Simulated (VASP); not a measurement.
# Ge in VASP: single point with revPBE+D3(BJ)

Aim: the single point of Ge with revPBE+D3(BJ).

Everything below comes from runs of VASP 6.6.1. Logs are shortened: lines on timing, memory, paths and dates and some standing lists are left out, and cuts for length are marked.

### Step 1. The cell of the first run

The cell holds a sheet with vacuum, 2 atoms: a = 4.026 Å, b = 4.026 Å, c = 25.160 Å, α = 90.00°, β = 90.00°, γ = 120.00°.

### Step 2. Single point, revPBE+D3(BJ)

Contents of INCAR:

```
PREC = Accurate ; ENCUT = 410
EDIFF = 1E-6 ; ISMEAR = 0
SIGMA = 0.03 ; LREAL = False
LASPH = True ; NELM = 120
ALGO = Normal ; ISIF = 2
LWAVE = False ; LCHARG = False
LDIPOL = True ; IDIPOL = 3
DIPOL = 0.5 0.5 0.292 ; GGA = RE
IVDW = 12 ; NBANDS = 21
GGA_COMPAT = False ; NELMDL = -8
```

Contents of KPOINTS:

```
Automatic mesh
0
Gamma
  12 12 1
```

Contents of POSCAR:

```
Ge
1.0
    4.0255251556      0.0000000000      0.0000000000
   -2.0127625778      3.4862070484      0.0000000000
    0.0000000000      0.0000000000     25.1599999975
Ge
2
Direct
    0.3333333333      0.6666666667      0.2778106074
    0.6666666667      0.3333333333      0.3056552115
```

Potentials or basis: VASP PAW PBE potentials, release 64 (Ge_d).

The run is started by

```bash
$ cat potpaw_PBE.64/Ge_d/POTCAR > POTCAR
$ mpirun -np 1 vasp_std > vasp.out
```

OUTCAR:

```text
PREC = Accurate
   ENCUT = 410
   EDIFF = 1E-6
   ISMEAR = 0
   LREAL = False
   LASPH = True
   NELM = 120
   ISIF = 2
   GGA = RE
   IVDW = 12
   NELMDL = -8
 IVDW          = 12

 ion  position               nearest neighbor table
   1  0.333  0.667  0.278-   2 2.43   2 2.43   2 2.43
   2  0.667  0.333  0.306-   1 2.43   1 2.43   1 2.43

  LATTYP: Found a hexagonal cell.
 ALAT       =     4.0255251556
 C/A-ratio  =     6.2501162022

  Lattice vectors:

 A1 = (   4.0255251556,   0.0000000000,   0.0000000000)
 A2 = (  -2.0127625778,   3.4862070484,   0.0000000000)
 A3 = (   0.0000000000,   0.0000000000,  25.1599999975)

Analysis of symmetry for initial positions (statically):
=====================================================================
 Subroutine PRICEL returns:
 Original cell was already a primitive cell.

 Routine SETGRP: Setting up the symmetry group for a
 hexagonal supercell.

 Subroutine GETGRP returns: Found 12 space group operations
 (whereof  6 operations were pure point group operations)
 out of a pool of 24 trial point group operations.

The static configuration has the point symmetry C_3v.
 The point group associated with its full space group is D_3d.

Analysis of symmetry for dynamics (positions and initial velocities):
=====================================================================
 Subroutine PRICEL returns:
 Original cell was already a primitive cell.

 Routine SETGRP: Setting up the symmetry group for a
 hexagonal supercell.

 Subroutine GETGRP returns: Found 12 space group operations
 (whereof  6 operations were pure point group operations)
 out of a pool of 24 trial point group operations.

The dynamic configuration has the point symmetry C_3v.
 The point group associated with its full space group is D_3d.

 Subroutine INISYM returns: Found 12 space group operations
 (whereof  6 operations are pure point group operations),
 and found     1 'primitive' translations

----------------------------------------------------------------------------------------

                                     Primitive cell

  volume of cell :     353.0908

  direct lattice vectors                    reciprocal lattice vectors
     4.025525156  0.000000000  0.000000000     0.248414793  0.143422348  0.000000000
    -2.012762578  3.486207048  0.000000000     0.000000000  0.286844696  0.000000000
     0.000000000  0.000000000 25.159999998     0.000000000  0.000000000  0.039745628

  length of vectors
     4.025525156  4.025525156 25.159999998     0.286844696  0.286844696  0.039745628

  position of ions in fractional coordinates (direct lattice)
     0.333333333  0.666666667  0.277810607
     0.666666667  0.333333333  0.305655212

  ion indices of the primitive-cell ions
   primitive index   ion index
                 1           1
                 2           2

----------------------------------------------------------------------------------------

 KPOINTS: Automatic mesh

Automatic generation of k-mesh.
 Grid dimensions read from file:
 generate k-points for:   12   12    1

 Generating k-lattice:

  Cartesian coordinates                     Fractional coordinates (reciprocal lattice)
     0.020701233  0.011951862  0.000000000     0.083333333 -0.000000000  0.000000000
     0.000000000  0.023903725  0.000000000     0.000000000  0.083333333  0.000000000
     0.000000000  0.000000000  0.039745628     0.000000000  0.000000000  1.000000000

  Length of vectors
     0.023903725  0.023903725  0.039745628

  Shift w.r.t. Gamma in fractional coordinates (k-lattice)
     0.000000000  0.000000000  0.000000000

 Subroutine IBZKPT returns following result:
 ===========================================

 Found     19 irreducible k-points:

 Following reciprocal coordinates:
            Coordinates               Weight
  0.000000  0.000000  0.000000      1.000000
  0.083333 -0.000000  0.000000      6.000000
  0.166667  0.000000  0.000000      6.000000
  0.250000  0.000000  0.000000      6.000000
  0.333333  0.000000  0.000000      6.000000
  0.416667 -0.000000  0.000000      6.000000
[... 11 lines left out ...]
  0.333333  0.250000  0.000000     12.000000
  0.333333  0.333333  0.000000      2.000000
   k-points           NKPTS =     19   k-points in BZ     NKDIM =     19   number of bands    NBANDS=     21
   number of dos      NEDOS =    301   number of ions     NIONS =      2
   total plane-waves  NPLWV = 131712
   dimension x,y,z NGX =    28 NGY =   28 NGZ =  168
   dimension x,y,z NGXF=    56 NGYF=   56 NGZF=  336
   ions per type =               2
   NGX,Y,Z   is equivalent  to a cutoff of  11.56, 11.56, 11.10 a.u.
   NGXF,Y,Z  is equivalent  to a cutoff of  23.13, 23.13, 22.20 a.u.
 SYSTEM =  unknown system
   PREC   = accura    normal or accurate (medium, high low for compatibility)
   ISTART =      0    job   : 0-new  1-cont  2-samecut
   ICHARG =      2    charge: 1-file 2-atom 10-const
   ISPIN  =      1    spin polarized calculation?
   LNONCOLLINEAR =      F non collinear calculations
   LSORBIT =      F    spin-orbit coupling
   LASPH  =      T    aspherical Exc in radial PAW
   ENCUT  =  410.0 eV  30.13 Ry    5.49 a.u.   6.65  6.65 41.54*2*pi/ulx,y,z
   NELM   =    120;   NELMIN=  2; NELMDL= -8     # of ELM steps
   EDIFF  = 0.1E-05   stopping-criterion for ELM
   LREAL  =      F    real-space projection
   EDIFFG = 0.1E-04   stopping-criterion for IOM
   NSW    =      0    number of steps for IOM
   IBRION =     -1    ionic relax: 0-MD 1-quasi-New 2-CG
   NFREE  =      0    steps in history (QN), initial steepest desc. (CG)
   ISIF   =      2    stress and relaxation
   ISYM   =      2    0-nonsym 1-usesym 2-fastsym
   POTIM  = 0.5000    time-step for ionic-motion
   TEBEG  =    0.0;   TEEND  =   0.0 temperature during run
   PSTRESS=    0.0 pullay stress
   NELECT =      28.0000    total number of electrons
   NUPDOWN=      -1.0000    fix difference up-down
   EMIN   =  10.00;   EMAX   =-10.00  energy-range for DOS
   EFERMI =   0.00;   METHOD = LEGACY
   ISMEAR =     0;   SIGMA  =   0.03  broadening in eV -4-tet -1-fermi 0-gaus
   EFERMI_NEDOS =   21; number of points for ismear=-14 and -15
   IALGO  =     38    algorithm
   IMIX   =      4    mixing-type and parameters
     AMIX     =   0.40;   BMIX     =  1.00
     AMIX_MAG =   1.60;   BMIX_MAG =  1.00
  volume/ion in A,a.u.               =     176.55      1191.39
  Fermi-wavevector in a.u.,A,eV,Ry     =   0.703340  1.329120  6.730630  0.494687
  Thomas-Fermi vector in A             =   1.788284
   LORBIT       =      0    0 simple, 1 ext, 2 COOP (PROOUT), +10 PAW based schemes
   GGA     = RE    functional components
   LHFCALC =     F    Hartree Fock is set to
   AEXX    =    0.0000 exact exchange contribution
   IVDW    =    12    specifies the selected vdW correction
   LEPSILON=     F    determine dielectric tensor
   LRPA    =     F    only Hartree local field effects (RPA)
 non-spin polarized calculation
 Gauss-broadening in eV      SIGMA  =   0.03
  energy-cutoff  :      410.00
  volume of cell :      353.09
 maximum number of plane-waves:      6719
 NGX is ok and might be reduce to    28

 dipolmoment           0.000000      0.000000     -0.000002 electrons x Angstroem

 number of electron      27.9999990 magnetization

 dipolmoment           0.000000      0.000000      0.000000 electrons x Angstroem

 Free energy of the ion-electron system (eV)
  ---------------------------------------------------
  ext. energy  EPLUGINS =         0.00000000
  ---------------------------------------------------
  free energy    TOTEN  =        -7.61888307 eV

  energy without entropy =       -7.61841291  energy(sigma->0) =       -7.61864799

 E-fermi :  -3.2077     XC(G=0):  -1.8266

 val. band max:       -3.2077145992   @ k =   0.3333   0.3333   0.0000
 cond. band min:      -3.2077129881   @ k =   0.3333   0.3333   0.0000
 fundamental gap:      0.0000016111
 Fermi energy:        -3.2077137937

 k-point     1 :       0.0000    0.0000    0.0000
  band No.  band energies     occupation
      1     -27.7053      2.00000
      2     -27.7053      2.00000
      3     -27.6552      2.00000
      4     -27.6552      2.00000
      5     -27.6530      2.00000
      6     -27.5916      2.00000
[... 13 lines left out ...]
     20       1.1381      0.00000
     21       1.5959      0.00000

 k-point     2 :       0.0833   -0.0000    0.0000
  band No.  band energies     occupation
      1     -27.7091      2.00000
      2     -27.7078      2.00000
      3     -27.6642      2.00000
      4     -27.6513      2.00000
      5     -27.6415      2.00000
      6     -27.5871      2.00000
[... 13 lines left out ...]
     20       1.2193      0.00000
     21       1.6575      0.00000

 k-point     3 :       0.1667    0.0000    0.0000
  band No.  band energies     occupation
      1     -27.7164      2.00000
      2     -27.7129      2.00000
      3     -27.6736      2.00000
      4     -27.6426      2.00000
      5     -27.6289      2.00000
      6     -27.5741      2.00000
[... 13 lines left out ...]
     20       1.7512      0.00000
     21       1.8440      0.00000
[... 337 lines left out ...]
 k-point    18 :       0.3333    0.2500    0.0000
  band No.  band energies     occupation
      1     -27.7414      2.00000
      2     -27.7140      2.00000
      3     -27.7089      2.00000
      4     -27.6155      2.00000
      5     -27.5683      2.00000
      6     -27.5471      2.00000
[... 13 lines left out ...]
     20       3.8981      0.00000
     21       4.1074      0.00000

 k-point    19 :       0.3333    0.3333    0.0000
  band No.  band energies     occupation
      1     -27.7440      2.00000
      2     -27.7117      2.00000
      3     -27.7117      2.00000
      4     -27.6130      2.00000
      5     -27.5526      2.00000
      6     -27.5492      2.00000
[... 13 lines left out ...]
     20       3.6939      0.00000
     21       3.9457      0.00000

------------------------ aborting loop because EDIFF is reached ----------------------------------------

 vacuum level on the upper side and lower side of the slab       (xc-potential included)        -0.010        -0.010

 Edisp (eV)   -0.61157

 E8    (eV) :    -0.4490

  FORCE on cell =-STRESS in cart. coord.  units (eV):
  Direction    XX          YY          ZZ          XY          YZ          ZX
  --------------------------------------------------------------------------------------
  -------------------------------------------------------------------------------------
  Total      -0.13656    -0.13656    -0.11982     0.00000     0.00000     0.00000
  in kB      -0.61964    -0.61964    -0.54369     0.00000     0.00000     0.00000
  external pressure =       -0.59 kB  Pullay stress =        0.00 kB

 VOLUME and BASIS-vectors are now :
 -----------------------------------------------------------------------------
  energy-cutoff  :      410.00
  volume of cell :      353.09
      direct lattice vectors                 reciprocal lattice vectors
     4.025525156  0.000000000  0.000000000     0.248414793  0.143422348  0.000000000
    -2.012762578  3.486207048  0.000000000     0.000000000  0.286844696  0.000000000
     0.000000000  0.000000000 25.159999998     0.000000000  0.000000000  0.039745628

 POSITION                                       TOTAL-FORCE (eV/Angst)
 -----------------------------------------------------------------------------------
     -0.00000      2.32414      6.98971         0.000000      0.000000      0.002349
      2.01276      1.16207      7.69029        -0.000000      0.000000     -0.002349
 -----------------------------------------------------------------------------------
    total drift:                               -0.000000      0.000000     -0.000011

  FREE ENERGIE OF THE ION-ELECTRON SYSTEM (eV)
  ---------------------------------------------------
  free  energy   TOTEN  =        -8.2304485209 eV

  energy  without entropy=       -8.2299783629  energy(sigma->0) =       -8.23021344

 vacuum level on the upper side and lower side of the slab         1.159         1.159
```

It took 2.8 min on 1 thread of AMD EPYC (Zen 3), shared host; peak memory 0.35 GiB.

Results:

| Item | Value |
| --- | --- |
| Free energy | -8.2304 eV |
| Band gap on the k mesh | zero (filled and empty bands touch) |
| Dispersion energy per atom | -0.306 eV |

Forces on the atoms (eV/Å):
```
Ge   0.000  0.000  0.002
Ge   0.000  0.000 -0.002
```

Caveat: the PAW data sets were made with another functional, which shifts forces and pressure a little.
